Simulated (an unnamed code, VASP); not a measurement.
**Al3B2As in VASP and in the unnamed code**

Contents of INCAR:

```
SYSTEM = Al3B2As
PREC     = Accurate       ! precision mode
ENCUT    = 520            ! plane-wave cutoff, eV
EDIFF    = 1E-6           ! SCF threshold, eV
ISMEAR   = 0              ! smearing method
SIGMA    = 0.1            ! smearing width, eV
LREAL    = .FALSE.        ! projectors in reciprocal space
LASPH    = .TRUE.         ! aspherical terms in the spheres
NELM     = 80             ! most SCF steps
ALGO     = Normal         ! electronic algorithm
ISIF     = 2              ! what is computed and relaxed
LWAVE    = .FALSE.        ! write WAVECAR
LCHARG   = .FALSE.        ! write CHGCAR
GGA      = PE             ! functional
NBANDS   = 19             ! bands
```

KPOINTS

```
Automatic mesh
0
G
  4 4 4
  0 0 0
```

File POSCAR:

```
Al3B2As
1.0
    2.6350232300     -4.2905860900      0.0000000000
    2.6350232300      4.2905860900      0.0000000000
    0.0000000000      0.0000000000      3.9554320700
Al B As
3 2 1
Direct
    0.1558577600      0.8441422400      0.0000000000
    0.8441422400      0.1558577600      0.0000000000
    0.0000000000      0.0000000000      0.5000000000
    0.0000000000      0.5000000000      0.5000000000
    0.5000000000      0.0000000000      0.5000000000
    0.5000000000      0.5000000000      0.0000000000
```

Input for the unnamed code:

```yaml
crystal:
  lattice:
    - [2.63502323, -4.29058609, 0.0]
    - [2.63502323, 4.29058609, 0.0]
    - [0.0, 0.0, 3.95543207]
  atoms:
    - { symbol: Al, position: [0.15585776, 0.84414224, 0.0] }
    - { symbol: Al, position: [0.84414224, 0.15585776, 0.0] }
    - { symbol: Al, position: [0.0, 0.0, 0.5] }
    - { symbol: B, position: [0.0, 0.5, 0.5] }
    - { symbol: B, position: [0.5, 0.0, 0.5] }
    - { symbol: As, position: [0.5, 0.5, 0.0] }
basis:
  ecutwfc: 420
kpoints:
  mp_grid: { grid: [4, 4, 4] }
hamiltonian:
  xc: pbe
scf:
  occupations: { method: gaussian, width: 0.1 }
  lower_state_search: "off"
output:
  forces: true
  stress: true
  eigenvalues: true
```

Change from the starting cell: species swapped into the LaNi3Rh2 type (Cmmm, No. 65).

Alike in both runs: task single point; functional PBE; k mesh 4 × 4 × 4; occupations gaussian, width 0.1 eV; no spin polarisation.

|  | VASP | unnamed code |
| --- | --- | --- |
| version | VASP 6.6.1 | unnamed code |
| potentials or method | VASP PAW PBE potentials, release 64 (Al, B, As) | scalar-relativistic, plane waves, PAW |
| plane-wave cutoff (eV) | 520 | 420 |
| valence electrons in the cell | 20 | 30 |

```tsv
	VASP	unnamed code	unnamed code less VASP
gap on the k mesh at the Fermi level (eV)	none	none	-
pressure (GPa)	-2.1	-2.1	+0.01
traceless stress, the component that is largest in VASP (GPa)	9.01	9.03	+0.020
rms of the force components (eV/Å)	0.966	0.967	+0.0006
```

Atom by atom the forces differ by 0.001 eV/Å (rms over components). A gap of «none» marks a metal or a gap that the smearing closes. VASP's potentials hold 20 valence electrons a cell and the unnamed code's 30, so a difference there can come from the potentials and not from the codes.

The k mesh is coarse, so the values compare programs but aren't converged.

Time and hardware:

|  | VASP | unnamed code |
| --- | --- | --- |
| wall time | not given | 2.9 s |
| run on | 1 core | 1 thread |
| processor | Intel Xeon 6975P-C (Granite Rapids) | Arm Neoverse V1 |
| launch command | `mpirun -np 1 vasp_std > vasp.out` | `dft run input.yaml --threads 1 --pin off --max-ram 2560MiB --backend cpu --events-out ev --progress --plain --runs-dir out` |

Each run was timed once on a shared host, so it is rough. A time includes anything else that the run computed. The unnamed code was a development build.
